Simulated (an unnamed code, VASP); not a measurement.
**Ga4Sb3N in VASP and in the unnamed code**

File POSCAR:

```
Ga4Sb3N
1.0
   -2.8812024141      2.8812024141      5.5840184556
    2.8812024141     -2.8812024141      5.5840184556
    2.8812024141      2.8812024141     -5.5840184556
N Ga Sb
1 4 3
Direct
    0.0000000000      0.0000000000      0.0000000000
    0.6952288433      0.6952288433      0.6051290488
    0.9099002055      0.3047711567      0.0000000000
    0.0900997945      0.0900997945      0.3948709512
    0.3047711567      0.9099002055      0.0000000000
    0.2500000000      0.7500000000      0.5000000000
    0.5000000000      0.5000000000      0.0000000000
    0.7500000000      0.2500000000      0.5000000000
```

INCAR.step1

```
ALGO = Normal
EDIFF = 1E-4
ENCUT = 520
GGA = PE
ISMEAR = -1
LASPH = T
LCHARG = F
LREAL = F
LWAVE = T
NBANDS = 46
NELM = 100
PREC = Accurate
SIGMA = 0.02
```

Contents of INCAR.step2:

```
ALGO = Normal
EDIFF = 1E-6
ENCUT = 520
ISIF = 2
ISMEAR = -1
ISTART = 1
LASPH = T
LCHARG = F
LMIXTAU = T
LREAL = F
LWAVE = F
METAGGA = R2SCAN
NBANDS = 46
NELM = 100
PREC = Accurate
SIGMA = 0.02
```

Contents of KPOINTS:

```
k-points
0
Gamma
  6 6 6
```

Input for the unnamed code:

```yaml
crystal:
  lattice:
    - [-2.8812024141, 2.8812024141, 5.5840184556]
    - [2.8812024141, -2.8812024141, 5.5840184556]
    - [2.8812024141, 2.8812024141, -5.5840184556]
  atoms:
    - { symbol: "N", position: [0.0, 0.0, 0.0] }
    - { symbol: Ga, position: [0.6952288433, 0.6952288433, 0.6051290488] }
    - { symbol: Sb, position: [0.25, 0.75, 0.5] }
    - { symbol: Ga, position: [0.9099002055, 0.3047711567, 0.0] }
    - { symbol: Sb, position: [0.5, 0.5, 0.0] }
    - { symbol: Ga, position: [0.0900997945, 0.0900997945, 0.3948709512] }
    - { symbol: Sb, position: [0.75, 0.25, 0.5] }
    - { symbol: Ga, position: [0.3047711567, 0.9099002055, 0.0] }
kpoints:
  mp_grid: { grid: [6, 6, 6] }
  band_path:
    path:
      - [0.0, 0.0, 0.0]
      - [0.0, 0.0, 0.5]
      - [0.25, 0.25, 0.25]
      - [0.0, 0.5, 0.0]
      - [0.5, 0.5, -0.5]
      - [0.3165570185, 0.6834429815, -0.3165570185]
      - [-0.3165570185, 0.3165570185, 0.3165570185]
      - [-0.1331140369, 0.1331140369, 0.5]
      - [0.5, 0.5, -0.1331140369]
      - [-0.0316557018, 0.0316557018, 0.0316557018]
    npoints: 1
hamiltonian:
  xc: r2scan
scf:
  occupations: { method: fermi_dirac, width: 0.02 }
  n_extra_bands: 6
output:
  forces: true
  stress: true
  eigenvalues: true
```

Alike in both runs: task single point; functional r2SCAN; k mesh 6 × 6 × 6; occupations fermi-dirac, width 0.02 eV; no spin polarisation.

|  | VASP | unnamed code |
| --- | --- | --- |
| version | VASP 6.6.1 | unnamed code |
| potentials or method | VASP PAW PBE potentials, release 64 (N, Ga_d, Sb) | plane waves, PAW |
| plane-wave cutoff (eV) | 520 | 500 |
| valence electrons in the cell | 72 | 102 |

The unnamed code gave:

```
pressure (GPa)                     : 0.0
rms of the force components (eV/Å) : 0.000
```

**Question.** Estimate VASP's values.

**Answer.** Pressure (GPa): 0.2; rms of the force components (eV/Å): 0.014.

VASP's potentials were made for PBE, not for r2SCAN. With one functional, cell and mesh, what is left measures potentials, basis and numerics. VASP's potentials hold 72 valence electrons a cell and the unnamed code's 102, so a difference there can come from the potentials and not from the codes.

Spin-orbit coupling is off throughout.

Cost of the runs:

|  | VASP | unnamed code |
| --- | --- | --- |
| wall time | not given | 21 s |
| run on | 1 core | 4 threads |
| processor | Intel Xeon 6975P-C (Granite Rapids) | Arm Neoverse V2 |
| launch command | `mpirun -np 1 vasp_std > vasp.out` | `dft run input.yaml --threads 4 --pin off --max-ram 6451MiB --backend cpu --events-out ev --progress --plain --runs-dir out` |

Each time is that of a single run on a shared host, so it is rough. A run may also have computed things that aren't shown. The unnamed code was a development build. These times show the scale of the cost.
